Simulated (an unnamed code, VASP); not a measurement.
**TiO2 in VASP and in the unnamed code**

File INCAR:

```
SYSTEM = TiO2
ALGO = Normal
EDIFF = 1E-7
ENCUT = 520
GGA = PE
ISIF = 2
ISMEAR = -1
LASPH = .TRUE.
LCHARG = .FALSE.
LREAL = .FALSE.
LWAVE = .FALSE.
NBANDS = 33
NELM = 60
PREC = Accurate
SIGMA = 0.02
```

Contents of KPOINTS:

```
k-points
0
G
  6 6 8
  0 0 0
```

File POSCAR:

```
TiO2
1.0
    4.5968460062      0.0000000000      0.0000000000
    0.0000000000      4.4708924256      0.0000000000
    0.0000000000      0.0000000000      2.9535015015
Ti O
2 4
Direct
    0.0000000000      0.0000000000      0.0000000000
    0.5000000000      0.5000000000      0.5000000000
    0.3116782419      0.2957659696      0.0000000000
    0.1883217581      0.7957659696      0.5000000000
    0.6883217581      0.7042340304      0.0000000000
    0.8116782419      0.2042340304      0.5000000000
```

Input for the unnamed code:

```yaml
crystal:
  lattice:
    - [4.5968460062, 0.0, 0.0]
    - [0.0, 4.4708924256, 0.0]
    - [0.0, 0.0, 2.9535015015]
  atoms:
    - { symbol: Ti, position: [0.0, 0.0, 0.0] }
    - { symbol: Ti, position: [0.5, 0.5, 0.5] }
    - { symbol: O, position: [0.3116782419, 0.2957659696, 0.0] }
    - { symbol: O, position: [0.1883217581, 0.7957659696, 0.5] }
    - { symbol: O, position: [0.6883217581, 0.7042340304, 0.0] }
    - { symbol: O, position: [0.8116782419, 0.2042340304, 0.5] }
kpoints:
  mp_grid: { grid: [6, 6, 8] }
  band_path:
    path:
      - [0.0, 0.0, 0.0]
      - [0.0, 0.5, 0.0]
      - [0.5, 0.5, 0.0]
      - [0.0, 0.0, 0.5]
      - [0.0, 0.5, 0.5]
      - [0.5, 0.5, 0.5]
      - [0.0, -0.005208, 0.0]
      - [0.5, 0.0, 0.5]
    npoints: 1
hamiltonian:
  xc: pbe
scf:
  occupations: { method: fermi_dirac, width: 0.02 }
  n_extra_bands: 5
output:
  forces: true
  stress: true
  eigenvalues: true
  write_density: true
  write_potential: true
  elf: true
  volumetric_format: npy
```

Change from the starting cell: uniaxial_y strain -2.7%.

Alike in both runs: task single point; functional PBE; k mesh 6 × 6 × 8; occupations fermi-dirac, width 0.02 eV; no spin polarisation.

|  | VASP | unnamed code |
| --- | --- | --- |
| version | VASP 6.6.1 | unnamed code |
| potentials or method | VASP PAW PBE potentials, release 64 (Ti_sv, O) | plane waves, PAW |
| plane-wave cutoff (eV) | 520 | 420 |
| valence electrons in the cell | 48 | 48 |

```csv
,VASP,unnamed code,unnamed code less VASP
gap on the k mesh at the Fermi level (eV),1.92,1.94,+0.026
pressure (GPa),12.2,11.4,-0.73
"traceless stress, the component that is largest in VASP (GPa)",1.64,1.75,+0.109
rms of the force components (eV/Å),0.034,0.024,-0.0101
```

Atom by atom the forces differ by 0.010 eV/Å (rms over components). With one functional, cell and mesh, what is left measures potentials, basis and numerics.

How long it took:

|  | VASP | unnamed code |
| --- | --- | --- |
| wall time | not given | 2.6 s |
| run on | 1 core | 4 threads |
| processor | Intel Xeon Platinum 8488C (Sapphire Rapids) | Arm Neoverse V1 |
| launch command | `mpirun -np 1 vasp_std > vasp.out` | `dft run input.yaml --threads 4 --pin off --max-ram 5529MiB --backend cpu --events-out ev --progress --plain --runs-dir out` |

Each run was timed once on a shared host, so it is rough. A time includes anything else that the run computed. The unnamed code was a development build. These times show the scale of the cost.
